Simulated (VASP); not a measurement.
AlGa3AsP3: single point with PBEsol

The system is AlGa3AsP3.

```
CELL_PARAMETERS angstrom
10.99917 0.00000 0.00000
0.00000 10.99917 0.00000
0.00000 0.00000 10.99917
ATOMIC_POSITIONS crystal
Al 0.99688 0.99665 0.99419
Al 0.50050 0.50121 0.99784
Al 0.74990 0.24977 0.99709
Al 0.74925 0.74960 0.99776
Al 0.74904 0.00095 0.25048
Al 0.74626 0.49657 0.24645
Al 0.99227 0.24975 0.24961
Al 0.99533 0.75291 0.24623
Ga 0.99662 0.00440 0.50486
Ga 0.99711 0.49646 0.99475
Ga 0.99999 0.50113 0.50718
Ga 0.50448 0.00495 0.99574
Ga 0.50394 0.99733 0.50434
Ga 0.50485 0.49640 0.50451
Ga 0.25378 0.25351 0.99560
Ga 0.25110 0.25011 0.50805
Ga 0.25114 0.74995 0.99155
Ga 0.25081 0.74987 0.50755
Ga 0.74966 0.25000 0.50125
Ga 0.74770 0.75334 0.50501
Ga 0.25060 0.00080 0.25010
Ga 0.25071 0.00111 0.75044
Ga 0.25391 0.49661 0.24707
Ga 0.25068 0.50038 0.75043
Ga 0.75047 0.00099 0.74945
Ga 0.75047 0.50030 0.74980
Ga 0.00016 0.25035 0.75062
Ga 0.99988 0.74999 0.74984
Ga 0.50367 0.25303 0.24744
Ga 0.50128 0.25050 0.74970
Ga 0.50788 0.75071 0.25097
Ga 0.50075 0.75066 0.75042
As 0.12333 0.12611 0.12129
As 0.12481 0.62430 0.12117
As 0.37819 0.87519 0.12207
As 0.37792 0.12608 0.37714
As 0.37807 0.62422 0.37704
As 0.87186 0.62443 0.37626
As 0.12406 0.37357 0.37668
As 0.12293 0.87519 0.37788
P 0.12451 0.12535 0.62805
P 0.12516 0.62499 0.62868
P 0.62694 0.12689 0.12412
P 0.62606 0.12537 0.62620
P 0.62583 0.62468 0.12281
P 0.62542 0.62560 0.62728
P 0.37826 0.37486 0.12205
P 0.37648 0.37541 0.62797
P 0.37636 0.87567 0.62790
P 0.87250 0.37472 0.12170
P 0.87423 0.37424 0.62687
P 0.87139 0.87694 0.12216
P 0.87460 0.87600 0.62722
P 0.37661 0.12646 0.87274
P 0.37640 0.62479 0.87211
P 0.87208 0.12492 0.37703
P 0.87457 0.12532 0.87296
P 0.87481 0.62496 0.87324
P 0.12550 0.37515 0.87265
P 0.12519 0.87495 0.87147
P 0.62618 0.37385 0.37595
P 0.62557 0.37574 0.87383
P 0.62722 0.87609 0.37733
P 0.62612 0.87612 0.87310
```

- Program: VASP 6.6.1
- Task: single point
- Functional: PBEsol
- Potentials or basis: VASP PAW PBE potentials, release 64 (Al, Ga_d, As, P)
- Cutoff: 500 eV
- k mesh: 1 × 1 × 1, shifted
- Occupations: fermi-dirac, width 0.05 eV
- Spin: no spin polarisation
- Dipole correction: no
- Further INCAR settings: LREAL = Auto; ALGO = Normal; EDIFF = 1e-06; NBANDS = 286; ISYM = -1

```json
{"Pressure": "0.0 GPa", "Largest force": "0.040 eV/Å", "Band gap on the k mesh": "1.87 eV"}
```

Forces on the atoms (eV/Å):
```
Al  -0.020 -0.014 -0.009
Al  -0.006 -0.012  0.003
Al  -0.002 -0.009  0.027
Al   0.012 -0.007  0.009
Al  -0.002 -0.007 -0.001
Al   0.000 -0.021 -0.015
Al  -0.037  0.001 -0.004
Al  -0.021  0.011 -0.019
Ga   0.002  0.004  0.005
Ga  -0.001  0.000  0.005
Ga   0.022 -0.002  0.018
Ga  -0.002 -0.004  0.000
Ga   0.004 -0.004 -0.014
Ga  -0.008  0.005  0.003
Ga   0.006  0.002  0.003
Ga  -0.008  0.004  0.009
Ga   0.002  0.005 -0.017
Ga  -0.007  0.006  0.025
Ga   0.014  0.010 -0.012
Ga  -0.008  0.013 -0.008
Ga  -0.009  0.005  0.015
Ga   0.002 -0.006 -0.001
Ga   0.010 -0.008 -0.020
Ga   0.001  0.012 -0.010
Ga   0.000 -0.014  0.017
Ga  -0.010  0.019  0.008
Ga   0.003 -0.018 -0.006
Ga   0.009  0.010 -0.001
Ga   0.016  0.010 -0.014
Ga  -0.004 -0.004  0.003
Ga   0.021  0.000  0.001
Ga  -0.006 -0.010  0.009
As   0.015  0.002 -0.026
As   0.010 -0.015 -0.035
As   0.026  0.002 -0.023
As   0.022 -0.012  0.011
As   0.017 -0.008  0.015
As  -0.023 -0.004  0.023
As  -0.004  0.006  0.027
As   0.007  0.031  0.025
P   -0.011  0.006  0.023
P    0.002 -0.006  0.001
P    0.003  0.013 -0.009
P   -0.005  0.000 -0.003
P   -0.004  0.015 -0.006
P    0.005 -0.021  0.016
P   -0.009  0.004  0.001
P    0.009 -0.004  0.012
P   -0.006 -0.008 -0.003
P   -0.003  0.003 -0.003
P   -0.001 -0.007  0.001
P    0.001 -0.008 -0.003
P   -0.012  0.006  0.011
P    0.000  0.017 -0.011
P    0.001  0.003 -0.008
P   -0.017  0.007  0.021
P    0.008  0.007 -0.023
P   -0.005 -0.010 -0.012
P    0.005 -0.007 -0.011
P   -0.007 -0.007 -0.016
P    0.001 -0.020  0.015
P   -0.003  0.012 -0.022
P    0.001  0.000  0.013
P    0.005  0.025 -0.007
```

Stress tensor (GPa, compression positive):
```
 0.02 -0.73 -0.72
-0.73  0.03 -0.71
-0.72 -0.71  0.07
```

Levels at points of the mesh, in eV from the valence-band top:
| k point | band 245 | band 246 | band 247 | band 248 | band 249 | band 250 | band 251 | band 252 |
| --- | --- | --- | --- | --- | --- | --- | --- | --- |
| (0.25, 0.25, 0.25) | -0.44 | -0.37 | 0.00 | 0.00 | 1.87 | 1.89 | 1.94 | 1.96 |

Wall time 22 min on 1 thread of Intel(R) Xeon(R) Platinum 8259CL CPU @ 2.50GHz (Skylake/Cascade Lake), on a shared host, peak memory 1.1 GiB.

Caveat: the PAW data sets were made with another functional, which shifts forces and pressure a little; a shifted mesh leaves out Γ, where band edges can lie. A k mesh can miss the band edges.
